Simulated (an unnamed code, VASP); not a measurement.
**CdS in VASP and in the unnamed code**

```
CELL_PARAMETERS angstrom
0.00000 2.52285 2.52285
2.52285 0.00000 2.52285
2.52285 2.52285 0.00000
ATOMIC_POSITIONS crystal
Cd 0.00000 0.00000 0.00000
S 0.50000 0.50000 0.50000
```

Alike in both runs: task relaxation of cell and atoms; functional PBE; k mesh 14 × 14 × 14; occupations fermi-dirac, width 0.08 eV; no spin polarisation.

```csv
,VASP,unnamed code
version,VASP 6.6.1,unnamed code
potentials or method,"VASP PAW PBE potentials, release 64 (Cd, S)","PAW with the unnamed code's default frozen-core files, scalar-relativistic"
plane-wave cutoff (eV),600,420
valence electrons in the cell,18,26
```

```tsv
	VASP	unnamed code	unnamed code less VASP
relaxed volume (Å³/atom)	20.84	20.74	-0.106
relaxed cell length with the largest relative difference (Å)	3.892	3.885	-0.0066
```

VASP's potentials hold 18 valence electrons a cell and the unnamed code's 26, so a difference there can come from the potentials and not from the codes.

Noted on VASP's run: the volume moved by over 15 %.

How long it took:

- unnamed code: 12 s of wall time on 1 thread of an Intel Xeon 6975P-C (Granite Rapids), started by `dft run input.yaml --threads 1 --pin off --max-ram 3584MiB --backend cpu --events-out ev --progress --plain --runs-dir out`.

Each run was timed once on a host shared with other jobs, which can slow it. The unnamed code's time covers its whole relaxation, of 8 steps. The unnamed code was a development build.
